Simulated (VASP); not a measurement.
# Ca4CF10 in VASP: single point with PBE

Aim: the single point of Ca4CF10 with PBE.

Everything below comes from runs of VASP 6.6.1. Logs are shortened: lines on timing, memory, paths and dates and some standing lists are left out, and cuts for length are marked.

**1. The cell of the first run**

The cell holds a slab with vacuum, 15 atoms: a = 5.407 Å, b = 5.407 Å, c = 16.055 Å, α = 90.00°, β = 90.00°, γ = 90.00°.

**2. Single point, PBE**

File INCAR:

```
PREC = Accurate
ENCUT = 1010
EDIFF = 1E-6
ISMEAR = -1
SIGMA = 0.02
LREAL = Auto
LASPH = T
NELM = 120
ALGO = Normal
ISIF = 2
LWAVE = F
LCHARG = F
GGA = PE
NBANDS = 70
GGA_COMPAT = F
NELMDL = -8
```

File KPOINTS:

```
regular mesh
0
Gamma
  2 2 1
```

File POSCAR:

```
Ca4CF10
1.0
    5.4066000000      0.0000000000      0.0000000000
    0.0000000000      5.4066000000      0.0000000000
    0.0000000000      0.0000000000     16.0549500000
Ca F C
4 10 1
Direct
    0.0000000000      0.0000000000      0.0622860900
    0.0348022074      0.4513594108      0.2516156814
    0.5124156270      0.0134156688      0.2288860382
    0.5000000000      0.5000000000      0.0622860900
    0.2320305132      0.7424900777      0.1783292117
    0.2625474327      0.2346624167      0.1319037190
    0.7420335644      0.2423956576     -0.0055868951
    0.2336663144      0.7346502894     -0.0016844426
    0.7208389821      0.7822068129      0.1291626346
    0.7615113781      0.2851916108      0.1627435096
    0.9015073678      0.0379255760      0.3014648275
    0.6058884315      0.8017399171      0.3669354696
    0.3789517037      0.3219649788      0.3013021951
   -0.0457713992     -0.1539308093      0.4298494625
   -0.1385707675     -0.2246084949      0.3575108327
```

Potentials or basis: VASP PAW PBE potentials, release 64 (Ca_sv, F_h, C_h).

Launch:

```
$ cat potpaw_PBE.64/Ca_sv/POTCAR potpaw_PBE.64/F_h/POTCAR potpaw_PBE.64/C_h/POTCAR > POTCAR
$ mpirun -np 1 vasp_std > vasp.out
```

OUTCAR:

```text
PREC = Accurate
   ENCUT = 1010
   EDIFF = 1E-6
   ISMEAR = -1
   LREAL = Auto
   LASPH = T
   NELM = 120
   ISIF = 2
   GGA = PE
   NELMDL = -8

 ion  position               nearest neighbor table
   1  0.000  0.000  0.062-   8 2.17   9 2.19   7 2.20   6 2.21
   2  0.035  0.451  0.252-  13 2.14   5 2.24  10 2.24
   3  0.512  0.013  0.229-  13 2.16  10 2.26   5 2.26   9 2.32
   4  0.500  0.500  0.062-   8 2.18   7 2.20   9 2.22   6 2.23
   5  0.232  0.742  0.178-   2 2.24   3 2.26
   6  0.263  0.235  0.132-   1 2.21   4 2.23
   7  0.742  0.242  0.994-   4 2.20   1 2.20
   8  0.234  0.735  0.998-   1 2.17   4 2.18
   9  0.721  0.782  0.129-   1 2.19   4 2.22   3 2.32
  10  0.762  0.285  0.163-   2 2.24   3 2.26
  11  0.902  0.038  0.301-
  12  0.606  0.802  0.367-  15 1.40
  13  0.379  0.322  0.301-   2 2.14   3 2.16
  14  0.954  0.846  0.430-  15 1.32
  15  0.861  0.775  0.358-  14 1.32  12 1.40

  LATTYP: Found a simple tetragonal cell.
 ALAT       =     5.4066000000
 C/A-ratio  =     2.9695094884

  Lattice vectors:

 A1 = (   5.4066000000,   0.0000000000,   0.0000000000)
 A2 = (   0.0000000000,   5.4066000000,   0.0000000000)
 A3 = (   0.0000000000,   0.0000000000,  16.0549500000)

Analysis of symmetry for initial positions (statically):
=====================================================================
 Subroutine PRICEL returns:
 Original cell was already a primitive cell.

 Routine SETGRP: Setting up the symmetry group for a
 simple tetragonal supercell.

 Subroutine GETGRP returns: Found  1 space group operations
 (whereof  1 operations were pure point group operations)
 out of a pool of 16 trial point group operations.

The static configuration has the point symmetry C_1 .

Analysis of symmetry for dynamics (positions and initial velocities):
=====================================================================
 Subroutine PRICEL returns:
 Original cell was already a primitive cell.

 Routine SETGRP: Setting up the symmetry group for a
 simple tetragonal supercell.

 Subroutine GETGRP returns: Found  1 space group operations
 (whereof  1 operations were pure point group operations)
 out of a pool of 16 trial point group operations.

The dynamic configuration has the point symmetry C_1 .

 Subroutine INISYM returns: Found  1 space group operations
 (whereof  1 operations are pure point group operations),
 and found     1 'primitive' translations

----------------------------------------------------------------------------------------

                                     Primitive cell

  volume of cell :     469.3074

  direct lattice vectors                    reciprocal lattice vectors
     5.406600000  0.000000000  0.000000000     0.184959124  0.000000000  0.000000000
     0.000000000  5.406600000  0.000000000     0.000000000  0.184959124  0.000000000
     0.000000000  0.000000000 16.054950000     0.000000000  0.000000000  0.062286086

  length of vectors
     5.406600000  5.406600000 16.054950000     0.184959124  0.184959124  0.062286086

  position of ions in fractional coordinates (direct lattice)
     0.000000000  0.000000000  0.062286090
     0.034802207  0.451359411  0.251615681
     0.512415627  0.013415669  0.228886038
     0.500000000  0.500000000  0.062286090
     0.232030513  0.742490078  0.178329212
     0.262547433  0.234662417  0.131903719
     0.742033564  0.242395658  0.994413105
     0.233666314  0.734650289  0.998315557
     0.720838982  0.782206813  0.129162635
     0.761511378  0.285191611  0.162743510
     0.901507368  0.037925576  0.301464827
     0.605888431  0.801739917  0.366935470
     0.378951704  0.321964979  0.301302195
     0.954228601  0.846069191  0.429849463
     0.861429233  0.775391505  0.357510833

  ion indices of the primitive-cell ions
   primitive index   ion index
                 1           1
                 2           2
                 3           3
                 4           4
                 5           5
                 6           6
                 7           7
                 8           8
                 9           9
                10          10
                11          11
                12          12
                13          13
                14          14
                15          15

----------------------------------------------------------------------------------------

 KPOINTS: regular mesh

Automatic generation of k-mesh.
 Grid dimensions read from file:
 generate k-points for:    2    2    1

 Generating k-lattice:

  Cartesian coordinates                     Fractional coordinates (reciprocal lattice)
     0.092479562  0.000000000  0.000000000     0.500000000  0.000000000  0.000000000
     0.000000000  0.092479562  0.000000000     0.000000000  0.500000000  0.000000000
     0.000000000  0.000000000  0.062286086     0.000000000  0.000000000  1.000000000

  Length of vectors
     0.092479562  0.092479562  0.062286086

  Shift w.r.t. Gamma in fractional coordinates (k-lattice)
     0.000000000  0.000000000  0.000000000

 Subroutine IBZKPT returns following result:
 ===========================================

 Found      4 irreducible k-points:

 Following reciprocal coordinates:
            Coordinates               Weight
  0.000000  0.000000  0.000000      1.000000
  0.500000  0.000000  0.000000      1.000000
  0.000000  0.500000  0.000000      1.000000
  0.500000  0.500000  0.000000      1.000000
   k-points           NKPTS =      4   k-points in BZ     NKDIM =      4   number of bands    NBANDS=     70
   number of dos      NEDOS =    301   number of ions     NIONS =     15
   total plane-waves  NPLWV = 526848
   dimension x,y,z NGX =    56 NGY =   56 NGZ =  168
   dimension x,y,z NGXF=   112 NGYF=  112 NGZF=  336
   ions per type =               4  10   1
   NGX,Y,Z   is equivalent  to a cutoff of  17.22, 17.22, 17.40 a.u.
   NGXF,Y,Z  is equivalent  to a cutoff of  34.44, 34.44, 34.79 a.u.
 SYSTEM =  unknown system
   PREC   = accura    normal or accurate (medium, high low for compatibility)
   ISTART =      0    job   : 0-new  1-cont  2-samecut
   ICHARG =      2    charge: 1-file 2-atom 10-const
   ISPIN  =      1    spin polarized calculation?
   LNONCOLLINEAR =      F non collinear calculations
   LSORBIT =      F    spin-orbit coupling
   LASPH  =      T    aspherical Exc in radial PAW
   ENCUT  = 1010.0 eV  74.23 Ry    8.62 a.u.  14.01 14.01 41.60*2*pi/ulx,y,z
   NELM   =    120;   NELMIN=  2; NELMDL= -8     # of ELM steps
   EDIFF  = 0.1E-05   stopping-criterion for ELM
   LREAL  =      T    real-space projection
   EDIFFG = 0.1E-04   stopping-criterion for IOM
   NSW    =      0    number of steps for IOM
   IBRION =     -1    ionic relax: 0-MD 1-quasi-New 2-CG
   NFREE  =      0    steps in history (QN), initial steepest desc. (CG)
   ISIF   =      2    stress and relaxation
   ISYM   =      2    0-nonsym 1-usesym 2-fastsym
   POTIM  = 0.5000    time-step for ionic-motion
   TEBEG  =    0.0;   TEEND  =   0.0 temperature during run
   PSTRESS=    0.0 pullay stress
   NELECT =     114.0000    total number of electrons
   NUPDOWN=      -1.0000    fix difference up-down
   EMIN   =  10.00;   EMAX   =-10.00  energy-range for DOS
   EFERMI =   0.00;   METHOD = LEGACY
   ISMEAR =    -1;   SIGMA  =   0.02  broadening in eV -4-tet -1-fermi 0-gaus
   EFERMI_NEDOS =   21; number of points for ismear=-14 and -15
   IALGO  =     38    algorithm
   IMIX   =      4    mixing-type and parameters
     AMIX     =   0.40;   BMIX     =  1.00
     AMIX_MAG =   1.60;   BMIX_MAG =  1.00
  volume/ion in A,a.u.               =      31.29       211.14
  Fermi-wavevector in a.u.,A,eV,Ry     =   1.021466  1.930291 14.196224  1.043393
  Thomas-Fermi vector in A             =   2.155092
   LORBIT       =      0    0 simple, 1 ext, 2 COOP (PROOUT), +10 PAW based schemes
   GGA     = PE    functional components
   LHFCALC =     F    Hartree Fock is set to
   AEXX    =    0.0000 exact exchange contribution
   IVDW    =     0    specifies the selected vdW correction
   LEPSILON=     F    determine dielectric tensor
   LRPA    =     F    only Hartree local field effects (RPA)
 non-spin polarized calculation
  energy-cutoff  :     1010.00
  volume of cell :      469.31
 maximum number of plane-waves:     34320
   NGX = 29   NGY = 29   NGZ = 83

 number of electron     113.9999995 magnetization

 Free energy of the ion-electron system (eV)
  ---------------------------------------------------
  ext. energy  EPLUGINS =         0.00000000
  ---------------------------------------------------
  free energy    TOTEN  =       -81.77567673 eV

  energy without entropy =      -81.77567673  energy(sigma->0) =      -81.77567673

 E-fermi :  -3.2081     XC(G=0):  -4.8319

 val. band max:       -3.7502927762   @ k =   0.5000   0.5000   0.0000
 cond. band min:       1.2662102571   @ k =   0.0000   0.0000   0.0000
 fundamental gap:      5.0165030333
 Fermi energy:        -3.2080665785

 k-point     1 :       0.0000    0.0000    0.0000
  band No.  band energies     occupation
      1     -41.6633      2.00000
      2     -41.6293      2.00000
      3     -41.5548      2.00000
      4     -41.5270      2.00000
      5     -29.5305      2.00000
      6     -27.7595      2.00000
[... 61 lines left out ...]
     68       3.7735      0.00000
     69       3.8980      0.00000

 k-point     2 :       0.5000    0.0000    0.0000
  band No.  band energies     occupation
      1     -41.6549      2.00000
      2     -41.6371      2.00000
      3     -41.5437      2.00000
      4     -41.5385      2.00000
      5     -29.5272      2.00000
      6     -27.7647      2.00000
[... 61 lines left out ...]
     68       3.6714      0.00000
     69       3.8428      0.00000

 k-point     3 :       0.0000    0.5000    0.0000
  band No.  band energies     occupation
      1     -41.6580      2.00000
      2     -41.6339      2.00000
      3     -41.5434      2.00000
      4     -41.5388      2.00000
      5     -29.5306      2.00000
      6     -27.7594      2.00000
[... 61 lines left out ...]
     68       3.7592      0.00000
     69       3.7885      0.00000

 k-point     4 :       0.5000    0.5000    0.0000
  band No.  band energies     occupation
      1     -41.6533      2.00000
      2     -41.6380      2.00000
      3     -41.5438      2.00000
      4     -41.5389      2.00000
      5     -29.5273      2.00000
      6     -27.7646      2.00000
[... 61 lines left out ...]
     68       3.8782      0.00000
     69       3.9733      0.00000
 [bands above 69 left out]

------------------------ aborting loop because EDIFF is reached ----------------------------------------

  FORCE on cell =-STRESS in cart. coord.  units (eV):
  Direction    XX          YY          ZZ          XY          YZ          ZX
  --------------------------------------------------------------------------------------
  -------------------------------------------------------------------------------------
  Total        3.6587044      3.2987476      0.3685248      2.7961687      0.0423133      0.0462785
  in kB       12.4905184     11.2616553      1.2581136      9.5458919      0.1444543      0.1579909
  external PRESSURE =       8.3367624 kB  Pullay stress =       0.0000000 kB

 VOLUME and BASIS-vectors are now :
 -----------------------------------------------------------------------------
  energy-cutoff  :     1010.00
  volume of cell :      469.31
      direct lattice vectors                 reciprocal lattice vectors
     5.406600000  0.000000000  0.000000000     0.184959124  0.000000000  0.000000000
     0.000000000  5.406600000  0.000000000     0.000000000  0.184959124  0.000000000
     0.000000000  0.000000000 16.054950000     0.000000000  0.000000000  0.062286086

 POSITION                                       TOTAL-FORCE (eV/Angst)
 -----------------------------------------------------------------------------------
      0.00000      0.00000      1.00000        -0.199422      0.093464     -0.054426
      0.18816      2.44032      4.03968        -0.039029      0.012610      0.014410
      2.77043      0.07253      3.67475         0.003972     -0.042888      0.012749
      2.70330      2.70330      1.00000         0.207045     -0.087055      0.031399
      1.25450      4.01435      2.86307        -0.006275      0.003955     -0.027306
      1.41949      1.26873      2.11771        -0.002934      0.008700      0.028160
      4.01188      1.31054     15.96525        -0.002190     -0.001305     -0.043710
      1.26334      3.97196     16.02791        -0.002690     -0.002983     -0.051499
      3.89729      4.22908      2.07370         0.000033     -0.014506      0.021192
      4.11719      1.54192      2.61284         0.001087      0.007192     -0.023619
      4.87409      0.20505      4.84000         0.012860      0.000940      0.008516
      3.27580      4.33469      5.89113        -0.047207     -0.008097      0.005889
      2.04884      1.74074      4.83739         0.035258      0.024940      0.052861
      5.15913      4.57436      6.90121         0.018026      0.004349      0.027043
      4.65740      4.19223      5.73982         0.021467      0.000685     -0.001658
 -----------------------------------------------------------------------------------
    total drift:                                0.006054      0.003559     -0.005983

  FREE ENERGIE OF THE ION-ELECTRON SYSTEM (eV)
  ---------------------------------------------------
  free  energy   TOTEN  =       -81.7756767320 eV

  energy  without entropy=      -81.7756767320  energy(sigma->0) =      -81.77567673
```

Run time: 12 min. Hardware: 1 thread of Intel Xeon Platinum 8488C (Sapphire Rapids), shared host; peak memory 1.1 GiB.

Results:

| Item | Value |
| --- | --- |
| Free energy | -81.7757 eV |
| Largest force | 0.227 eV/Å |
| Band gap on the k mesh | 5.02 eV (least direct gap 5.09 eV) |

Forces in eV/Å, atoms in the order of the input:
```
Ca  -0.199  0.093 -0.054
Ca  -0.039  0.013  0.014
Ca   0.004 -0.043  0.013
Ca   0.207 -0.087  0.031
F   -0.006  0.004 -0.027
F   -0.003  0.009  0.028
F   -0.002 -0.001 -0.044
F   -0.003 -0.003 -0.051
F    0.000 -0.015  0.021
F    0.001  0.007 -0.024
F    0.013  0.001  0.009
F   -0.047 -0.008  0.006
F    0.035  0.025  0.053
F    0.018  0.004  0.027
C    0.021  0.001 -0.002
```

Caveat: the k points lie up to 0.58 Å⁻¹ apart; there is no dipole correction, which matters where the two faces differ.
